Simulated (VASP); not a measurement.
# HfH3F (P4mm) in VASP: single point with PBE

Aim: the single point of HfH3F with PBE.

Everything below comes from runs of VASP 6.6.1. Logs are shortened: lines on timing, memory, paths and dates and some standing lists are left out, and cuts for length are marked.

### 1 The cell of the first run

Symmetry: P4mm, No. 99, tetragonal system. Conventional cell: a = 3.279 Å, b = 3.279 Å, c = 3.969 Å, α = 90.00°, β = 90.00°, γ = 90.00°. Within 2.5 Å of Hf (site symmetry 4mm) lie 6 H at 1.91 to 1.99 Å and 4 F at 2.46 Å. Within 2.5 Å of H (site symmetry 2mm) lie 2 Hf at 1.91 Å and 6 H at 1.92 to 2.32 Å and 2 F at 2.42 Å. Within 2.5 Å of H (site symmetry 4mm) lie 4 H at 1.92 Å and 2 Hf at 1.98 to 1.99 Å. Within 3.3 Å of F (site symmetry 4mm) lie 12 H at 2.42 to 2.73 Å and 4 Hf at 2.46 Å and 4 F at 3.28 Å.

The cell was generated, and may not be a known phase.

### 2 Single point, PBE

INCAR reads:

```
SYSTEM = HfH3F
PREC = Accurate
ENCUT = 600
EDIFF = 1E-6
ISMEAR = 0
SIGMA = 0.15
LREAL = .FALSE.
LASPH = .TRUE.
NELM = 120
ALGO = Normal
ISIF = 2
LWAVE = .FALSE.
LCHARG = .TRUE.
GGA = PE
LELF = .TRUE.
LVHAR = .TRUE.
NBANDS = 18
GGA_COMPAT = .FALSE.
```

KPOINTS reads:

```
regular mesh
0
G
  3 3 3
  0 0 0
```

POSCAR reads:

```
HfH3F
1.0
    3.2788678322      0.0000000000      0.0000000000
    0.0000000000      3.2788678322      0.0000000000
    0.0000000000      0.0000000000      3.9687640500
Hf H F
1 3 1
Direct
    0.0000000000      0.0000000000      0.8311950836
    0.5000000000      0.0000000000      1.0776525975
    0.0000000000      0.5000000000      1.0776525975
    0.0000000000      0.0000000000      0.3297030360
    0.5000000000      0.5000000000      0.6277976355
```

Potentials or basis: VASP PAW PBE potentials, release 64 (Hf_pv, H, F).

On the command line:

```sh
$ cat potpaw_PBE.64/Hf_pv/POTCAR potpaw_PBE.64/H/POTCAR potpaw_PBE.64/F/POTCAR > POTCAR
$ mpirun -np 1 vasp_std > vasp.out
```

OUTCAR:

```text
SYSTEM = HfH3F
   PREC = Accurate
   ENCUT = 600
   EDIFF = 1E-6
   ISMEAR = 0
   LREAL = .FALSE.
   LASPH = .TRUE.
   NELM = 120
   ISIF = 2
   GGA = PE

 ion  position               nearest neighbor table
   1  0.000  0.000  0.831-   2 1.91   3 1.91   3 1.91   2 1.91   4 1.98   4 1.99   5 2.46   5 2.46
                             5 2.46   5 2.46
   2  0.500  0.000  0.078-   1 1.91   1 1.91
   3  0.000  0.500  0.078-   1 1.91   1 1.91
   4  0.000  0.000  0.330-   1 1.98   1 1.99
   5  0.500  0.500  0.628-   1 2.46   1 2.46   1 2.46   1 2.46

  LATTYP: Found a simple tetragonal cell.
 ALAT       =     3.2788678322
 C/A-ratio  =     1.2104068395

  Lattice vectors:

 A1 = (   3.2788678322,   0.0000000000,   0.0000000000)
 A2 = (   0.0000000000,   3.2788678322,   0.0000000000)
 A3 = (   0.0000000000,   0.0000000000,   3.9687640500)

Analysis of symmetry for initial positions (statically):
=====================================================================
 Subroutine PRICEL returns:
 Original cell was already a primitive cell.

 Routine SETGRP: Setting up the symmetry group for a
 simple tetragonal supercell.

 Subroutine GETGRP returns: Found  8 space group operations
 (whereof  8 operations were pure point group operations)
 out of a pool of 16 trial point group operations.

The static configuration has the point symmetry C_4v.

Analysis of symmetry for dynamics (positions and initial velocities):
=====================================================================
 Subroutine PRICEL returns:
 Original cell was already a primitive cell.

 Routine SETGRP: Setting up the symmetry group for a
 simple tetragonal supercell.

 Subroutine GETGRP returns: Found  8 space group operations
 (whereof  8 operations were pure point group operations)
 out of a pool of 16 trial point group operations.

The dynamic configuration has the point symmetry C_4v.

 Subroutine INISYM returns: Found  8 space group operations
 (whereof  8 operations are pure point group operations),
 and found     1 'primitive' translations

----------------------------------------------------------------------------------------

                                     Primitive cell

  volume of cell :      42.6681

  direct lattice vectors                    reciprocal lattice vectors
     3.278867832  0.000000000  0.000000000     0.304983321  0.000000000  0.000000000
     0.000000000  3.278867832  0.000000000     0.000000000  0.304983321  0.000000000
     0.000000000  0.000000000  3.968764050     0.000000000  0.000000000  0.251967612

  length of vectors
     3.278867832  3.278867832  3.968764050     0.304983321  0.304983321  0.251967612

  position of ions in fractional coordinates (direct lattice)
     0.000000000  0.000000000  0.831195084
     0.500000000  0.000000000  0.077652597
     0.000000000  0.500000000  0.077652597
     0.000000000  0.000000000  0.329703036
     0.500000000  0.500000000  0.627797636

  ion indices of the primitive-cell ions
   primitive index   ion index
                 1           1
                 2           2
                 3           3
                 4           4
                 5           5

----------------------------------------------------------------------------------------

 KPOINTS: regular mesh

Automatic generation of k-mesh.
 Grid dimensions read from file:
 generate k-points for:    3    3    3

 Generating k-lattice:

  Cartesian coordinates                     Fractional coordinates (reciprocal lattice)
     0.101661107  0.000000000  0.000000000     0.333333333  0.000000000  0.000000000
     0.000000000  0.101661107  0.000000000     0.000000000  0.333333333  0.000000000
     0.000000000  0.000000000  0.083989204     0.000000000  0.000000000  0.333333333

  Length of vectors
     0.101661107  0.101661107  0.083989204

  Shift w.r.t. Gamma in fractional coordinates (k-lattice)
     0.000000000  0.000000000  0.000000000

 Subroutine IBZKPT returns following result:
 ===========================================

 Found      6 irreducible k-points:

 Following reciprocal coordinates:
            Coordinates               Weight
  0.000000  0.000000  0.000000      1.000000
  0.333333  0.000000  0.000000      4.000000
  0.333333  0.333333  0.000000      4.000000
  0.000000  0.000000  0.333333      2.000000
  0.333333  0.000000  0.333333      8.000000
  0.333333  0.333333  0.333333      8.000000
   k-points           NKPTS =      6   k-points in BZ     NKDIM =      6   number of bands    NBANDS=     18
   number of dos      NEDOS =    301   number of ions     NIONS =      5
   total plane-waves  NPLWV =  25088
   dimension x,y,z NGX =    28 NGY =   28 NGZ =   32
   dimension x,y,z NGXF=    56 NGYF=   56 NGZF=   64
   ions per type =               1   3   1
   NGX,Y,Z   is equivalent  to a cutoff of  14.20, 14.20, 13.40 a.u.
   NGXF,Y,Z  is equivalent  to a cutoff of  28.39, 28.39, 26.81 a.u.
 SYSTEM =  HfH3F
   PREC   = accura    normal or accurate (medium, high low for compatibility)
   ISTART =      0    job   : 0-new  1-cont  2-samecut
   ICHARG =      2    charge: 1-file 2-atom 10-const
   ISPIN  =      1    spin polarized calculation?
   LNONCOLLINEAR =      F non collinear calculations
   LSORBIT =      F    spin-orbit coupling
   LASPH  =      T    aspherical Exc in radial PAW
   ENCUT  =  600.0 eV  44.10 Ry    6.64 a.u.   6.55  6.55  7.93*2*pi/ulx,y,z
   NELM   =    120;   NELMIN=  2; NELMDL= -5     # of ELM steps
   EDIFF  = 0.1E-05   stopping-criterion for ELM
   LREAL  =      F    real-space projection
   EDIFFG = 0.1E-04   stopping-criterion for IOM
   NSW    =      0    number of steps for IOM
   IBRION =     -1    ionic relax: 0-MD 1-quasi-New 2-CG
   NFREE  =      0    steps in history (QN), initial steepest desc. (CG)
   ISIF   =      2    stress and relaxation
   ISYM   =      2    0-nonsym 1-usesym 2-fastsym
   POTIM  = 0.5000    time-step for ionic-motion
   TEBEG  =    0.0;   TEEND  =   0.0 temperature during run
   PSTRESS=    0.0 pullay stress
   NELECT =      20.0000    total number of electrons
   NUPDOWN=      -1.0000    fix difference up-down
   EMIN   =  10.00;   EMAX   =-10.00  energy-range for DOS
   EFERMI =   0.00;   METHOD = LEGACY
   ISMEAR =     0;   SIGMA  =   0.15  broadening in eV -4-tet -1-fermi 0-gaus
   EFERMI_NEDOS =   21; number of points for ismear=-14 and -15
   IALGO  =     38    algorithm
   IMIX   =      4    mixing-type and parameters
     AMIX     =   0.40;   BMIX     =  1.00
     AMIX_MAG =   1.60;   BMIX_MAG =  1.00
  volume/ion in A,a.u.               =       8.53        57.59
  Fermi-wavevector in a.u.,A,eV,Ry     =   1.271697  2.403160 22.003537  1.617214
  Thomas-Fermi vector in A             =   2.404616
   LORBIT       =      0    0 simple, 1 ext, 2 COOP (PROOUT), +10 PAW based schemes
   GGA     = PE    functional components
   LHFCALC =     F    Hartree Fock is set to
   AEXX    =    0.0000 exact exchange contribution
   IVDW    =     0    specifies the selected vdW correction
   LEPSILON=     F    determine dielectric tensor
   LRPA    =     F    only Hartree local field effects (RPA)
 non-spin polarized calculation
 Gauss-broadening in eV      SIGMA  =   0.15
  energy-cutoff  :      600.00
  volume of cell :       42.67
 maximum number of plane-waves:      1431
 NGX is ok and might be reduce to    28

 number of electron      20.0000006 magnetization

 Free energy of the ion-electron system (eV)
  ---------------------------------------------------
  ext. energy  EPLUGINS =         0.00000000
  ---------------------------------------------------
  free energy    TOTEN  =       -26.37461626 eV

  energy without entropy =      -26.37461626  energy(sigma->0) =      -26.37461626

 E-fermi :   2.2141     XC(G=0): -10.4047

 val. band max:        1.4920098498   @ k =   0.3333   0.0000   0.3333
 cond. band min:       4.8221192756   @ k =   0.3333   0.0000   0.3333
 fundamental gap:      3.3301094258
 Fermi energy:         2.2140897550

 k-point     1 :       0.0000    0.0000    0.0000
  band No.  band energies     occupation
      1     -28.2937      2.00000
      2     -28.2937      2.00000
      3     -28.2244      2.00000
      4     -21.7888      2.00000
      5      -4.8018      2.00000
      6      -3.5543      2.00000
[... 10 lines left out ...]
     17      14.1354      0.00000
     18      14.8159      0.00000

 k-point     2 :       0.3333    0.0000    0.0000
  band No.  band energies     occupation
      1     -28.6074      2.00000
      2     -28.2694      2.00000
      3     -28.1830      2.00000
      4     -21.6059      2.00000
      5      -5.4130      2.00000
      6      -3.5586      2.00000
[... 10 lines left out ...]
     17      14.7932      0.00000
     18      14.8791      0.00000

 k-point     3 :       0.3333    0.3333    0.0000
  band No.  band energies     occupation
      1     -28.5568      2.00000
      2     -28.5274      2.00000
      3     -28.1496      2.00000
      4     -21.6412      2.00000
      5      -4.5373      2.00000
      6      -3.9259      2.00000
[... 10 lines left out ...]
     17      13.9655      0.00000
     18      15.0555      0.00000

 k-point     4 :       0.0000    0.0000    0.3333
  band No.  band energies     occupation
      1     -28.2917      2.00000
      2     -28.2917      2.00000
      3     -28.2759      2.00000
      4     -21.7701      2.00000
      5      -5.1503      2.00000
      6      -3.2631      2.00000
[... 10 lines left out ...]
     17      15.1921      0.00000
     18      15.7753      0.00000

 k-point     5 :       0.3333    0.0000    0.3333
  band No.  band energies     occupation
      1     -28.6029      2.00000
      2     -28.2676      2.00000
      3     -28.2313      2.00000
      4     -21.6004      2.00000
      5      -4.9453      2.00000
      6      -3.7306      2.00000
[... 10 lines left out ...]
     17      14.2837      0.00000
     18      15.0419      0.00000

 k-point     6 :       0.3333    0.3333    0.3333
  band No.  band energies     occupation
      1     -28.5531      2.00000
      2     -28.5243      2.00000
      3     -28.1956      2.00000
      4     -21.6356      2.00000
      5      -4.2751      2.00000
      6      -3.9039      2.00000
[... 10 lines left out ...]
     17      13.7265      0.00000
     18      14.6850      0.00000

------------------------ aborting loop because EDIFF is reached ----------------------------------------

  FORCE on cell =-STRESS in cart. coord.  units (eV):
  Direction    XX          YY          ZZ          XY          YZ          ZX
  --------------------------------------------------------------------------------------
  -------------------------------------------------------------------------------------
  Total       -0.4202636     -0.4202636     -0.1270213      0.0000000     -0.0000000      0.0000000
  in kB      -15.7808090    -15.7808090     -4.7696235      0.0000000     -0.0000000      0.0000000
  external PRESSURE =     -12.1104139 kB  Pullay stress =       0.0000000 kB

 VOLUME and BASIS-vectors are now :
 -----------------------------------------------------------------------------
  energy-cutoff  :      600.00
  volume of cell :       42.67
      direct lattice vectors                 reciprocal lattice vectors
     3.278867832  0.000000000  0.000000000     0.304983321  0.000000000  0.000000000
     0.000000000  3.278867832  0.000000000     0.000000000  0.304983321  0.000000000
     0.000000000  0.000000000  3.968764050     0.000000000  0.000000000  0.251967612

 POSITION                                       TOTAL-FORCE (eV/Angst)
 -----------------------------------------------------------------------------------
      0.00000      0.00000      3.29882        -0.000000      0.000000     -0.051241
      1.63943      0.00000      0.30818         0.000000      0.000000      0.000491
      0.00000      1.63943      0.30818         0.000000     -0.000000      0.000491
      0.00000      0.00000      1.30851         0.000000      0.000000      0.024271
      1.63943      1.63943      2.49158         0.000000      0.000000      0.025987
 -----------------------------------------------------------------------------------
    total drift:                                0.000000     -0.000000      0.000065

  FREE ENERGIE OF THE ION-ELECTRON SYSTEM (eV)
  ---------------------------------------------------
  free  energy   TOTEN  =       -26.3746162575 eV

  energy  without entropy=      -26.3746162575  energy(sigma->0) =      -26.37461626
```

Wall time 8.2 s (1 thread of Intel Xeon 8481C, shared host); peak memory 0.16 GiB.

What came out:

```
Free energy            : -26.3746 eV
Pressure               : -1.2 GPa
Largest force          : 0.051 eV/Å
Band gap on the k mesh : 3.33 eV
```

Forces on the atoms (eV/Å):
```
Hf   0.000  0.000 -0.051
H    0.000  0.000  0.000
H    0.000  0.000  0.000
H    0.000  0.000  0.024
F    0.000  0.000  0.026
```

Stress tensor (GPa, compression positive):
```
-1.58  0.00  0.00
 0.00 -1.58  0.00
 0.00  0.00 -0.48
```

Caveat: the k points lie up to 0.64 Å⁻¹ apart; spin-orbit coupling is left out, which moves the levels of the heavy elements.
